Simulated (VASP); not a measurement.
The system is AsH3.

```
H As
1.0
     4.45908    0.00000    0.00000
    -2.22954    3.86167    0.00000
     0.00000    0.00000    7.79012
H As
6 2
Direct
  0.00000 0.00000 0.25000
  0.00000 0.00000 0.75000
  0.33333 0.66667 0.58330
  0.66667 0.33333 0.08330
  0.33333 0.66667 0.91670
  0.66667 0.33333 0.41670
  0.33333 0.66667 0.25000
  0.66667 0.33333 0.75000
```

| Item | Value |
| --- | --- |
| Program | VASP 6.6.1 |
| Task | relaxation of cell and atoms |
| Functional | PBE |
| Potentials or basis | VASP PAW PBE potentials, release 64 (H, As) |
| Cutoff | 500 eV |
| k mesh | 6 × 6 × 2 |
| Occupations | gaussian, width 0.1 eV |
| Spin | no spin polarisation |

At the start: pressure -14.6 GPa; volume 16.77 Å³/atom.

Task: How do energy, volume and symmetry change on relaxing?

Result: Over 24 steps the energy falls by 883.0 meV/atom and the volume is 8.33 Å³/atom (-50.3 %); space group P6_3/mmc (No. 194, to 0.1 Å) before and after.

The path:
```csv
step,energy change (eV),largest force (eV/Å),pressure (GPa),volume (Å³)
1,0.0000,0.5532,-14.58,134.14
2,-2.7516,0.6305,-16.48,106.65
3,-5.5901,0.0992,35.34,47.10
4,-6.1810,0.6429,-10.88,71.59
5,-6.6481,0.6587,-3.44,62.64
6,-6.6907,0.6222,1.30,59.12
7,-6.6885,0.6363,-0.35,60.25
8,-6.7956,0.4460,0.35,60.10
9,-6.8290,0.2627,1.73,59.97
10,-6.9107,0.1598,0.90,61.07
11,-6.9806,0.0054,-0.03,63.06
12,-6.9900,0.0485,-0.18,63.86
13,-6.9939,0.1923,-0.15,65.47
14,-7.0284,0.2878,-1.44,65.87
15,-7.0423,0.1435,-1.13,65.76
16,-7.0423,0.1304,-1.10,65.75
17,-7.0495,0.0861,0.94,64.35
18,-7.0502,0.0966,0.45,64.67
19,-7.0544,0.0020,0.71,64.88
20,-7.0544,0.0116,0.75,64.91
21,-7.0576,0.0032,0.30,65.43
22,-7.0599,0.0160,-0.86,66.98
23,-7.0602,0.0117,-0.60,66.61
24,-7.0637,0.0294,-0.47,66.66
```

Final structure:
```xyz
8
Lattice="3.4081 0.0000 0.0000 -1.7041 2.9515 0.0000 0.0000 0.0000 6.6270" Properties=species:S:1:pos:R:3 pbc="T T T"
H     0.0000    0.0000    1.6567
H    -1.7041    2.9515    4.9702
H     0.0000    1.9677    3.3640
H     1.7041    0.9838    0.0505
H     0.0000    1.9677    6.5764
H     1.7041    0.9838    3.2630
As    0.0000    1.9677    1.6567
As    1.7041    0.9838    4.9702
```

Caveat: the k points lie up to 0.47 Å⁻¹ apart in the final cell, too coarse for converged energies and pressures of a metal; the volume moved by over 15 % at a fixed basis, so the end points are rough.

Time and hardware: the PBE cell relaxation behind this (8 atoms in its input) took 9.1 min on one MPI rank of Intel Xeon (Emerald Rapids). Command: `mpirun -np 1 vasp_std > vasp.out`. The host was shared with other jobs.
